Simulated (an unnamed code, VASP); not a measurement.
## Li2H5 in VASP and in the unnamed code

```
Li H
1.0
     1.45636    0.84083    6.74895
    -1.45636    0.84083    6.74895
     0.00000   -1.68166    6.74895
Li H
2 5
Direct
  0.07500 0.07500 0.07500
  0.92500 0.92500 0.92500
  0.18600 0.18600 0.18600
  0.81400 0.81400 0.81400
  0.33300 0.33300 0.33300
  0.66700 0.66700 0.66700
  0.50000 0.50000 0.50000
```

Change from the starting cell: species swapped into the B5W2 type (R-3m, No. 166).

Alike in both runs: task relaxation of cell and atoms; functional PBE; k mesh 6 × 6 × 6; occupations gaussian, width 0.1 eV; no spin polarisation.

```csv
,VASP,unnamed code
version,VASP 6.6.1,unnamed code
potentials or method,"VASP PAW PBE potentials, release 64 (Li_sv, H), cutoff 600 eV","scalar-relativistic, plane waves, PAW"
valence electrons in the cell,11,11
```

The unnamed code gave:

```
gap on the k mesh at the Fermi level, each at its own relaxed structure (eV) : none
relaxed volume (Å³/atom)                                                     : 5.68
relaxed length of the cell vector where the two differ most in proportion (Å)              : 6.264
```

Estimate VASP's values.

gap on the k mesh at the Fermi level, each at its own relaxed structure (eV): none; relaxed volume (Å³/atom): 5.65; relaxed length of the cell vector where the two differ most in proportion (Å): 6.216.

A gap of «none» marks a metal or a gap that the smearing closes.

The k mesh is coarse, so the values compare programs but aren't converged. Noted on VASP's run: the cutoff is under 1.25 times that of the potentials, so the pressure is a little rough; the volume moved by over 15 %.

Cost of the runs:

|  | VASP | unnamed code |
| --- | --- | --- |
| wall time | not given | 10 s |
| run on | 1 core | 1 thread |
| processor | Intel Xeon 8259CL | Arm Neoverse V1 |
| launch command | `mpirun -np 1 vasp_std > vasp.out` | `dft run input.yaml --threads 1 --pin off --max-ram 2048MiB --backend cpu --events-out ev --progress --plain --runs-dir out` |

Each run was timed once on a host shared with other jobs, which can slow it. The unnamed code's time covers its whole relaxation, of 7 steps. The unnamed code was a development build. These times show the scale of the cost.
